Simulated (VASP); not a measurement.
# C: relaxation of the atoms with PBEsol

C:

```
C
1.0
     0.00000    1.75906    1.78172
     1.75906    0.00000    1.78172
     1.75906    1.75906    0.00000
C
2
Direct
  0.00000 0.00000 0.00000
  0.25000 0.25000 0.25000
```

This cell differs from its parent crystal: strained cell.

```
Program                : VASP 6.6.1
Task                   : relaxation of the atoms
Functional             : PBEsol
Potentials or basis    : VASP PAW PBE potentials, release 64 (C)
Cutoff                 : 520 eV
k mesh                 : 10 × 10 × 10
Occupations            : gaussian, width 0.02 eV
Spin                   : no spin polarisation
Dipole correction      : no
Further INCAR settings : ALGO = Normal; EDIFF = 1e-07; IBRION = 2; EDIFFG = -0.002; NSW = 60
```

| Property | Result |
| --- | --- |
| Pressure after relaxing | 9.3 GPa |
| Band gap on the k mesh | 3.93 eV (least direct gap 5.50 eV) |

Stress tensor (GPa, compression positive):
```
13.41  0.00  0.00
 0.00 13.41  0.00
 0.00  0.00  1.12
```

Final structure:
```yaml
crystal:
  lattice:
    - [0.00000, 1.75906, 1.78172]
    - [1.75906, 0.00000, 1.78172]
    - [1.75906, 1.75906, 0.00000]
  atoms:
    - { symbol: C, position: [0.00000, 0.00000, 0.00000] }
    - { symbol: C, position: [0.25000, 0.25000, 0.25000] }
```

Levels at points of the mesh, in eV from the valence-band top:
| k point | band 2 | band 3 | band 4 | band 5 | band 6 | band 7 |
| --- | --- | --- | --- | --- | --- | --- |
| (0.00, 0.00, 0.00) | -0.20 | 0.00 | 0.00 | 5.50 | 5.50 | 5.66 |
| (0.50, 0.00, 0.00) | -13.85 | -3.07 | -2.83 | 8.31 | 8.49 | 9.23 |
| (0.50, 0.50, 0.00) | -13.18 | -6.45 | -6.45 | 4.80 | 4.80 | 17.11 |
| (0.50, 0.00, 0.50) | -12.98 | -6.64 | -6.64 | 4.49 | 4.49 | 17.17 |

Run time: 16 s on 1 thread of Intel Xeon 8259CL, with other jobs on the host, peak memory 0.12 GiB.

Caveat: the cell differs from its parent crystal (strained cell); the PAW data sets were made with another functional, which shifts forces and pressure a little. A k mesh can miss the band edges.
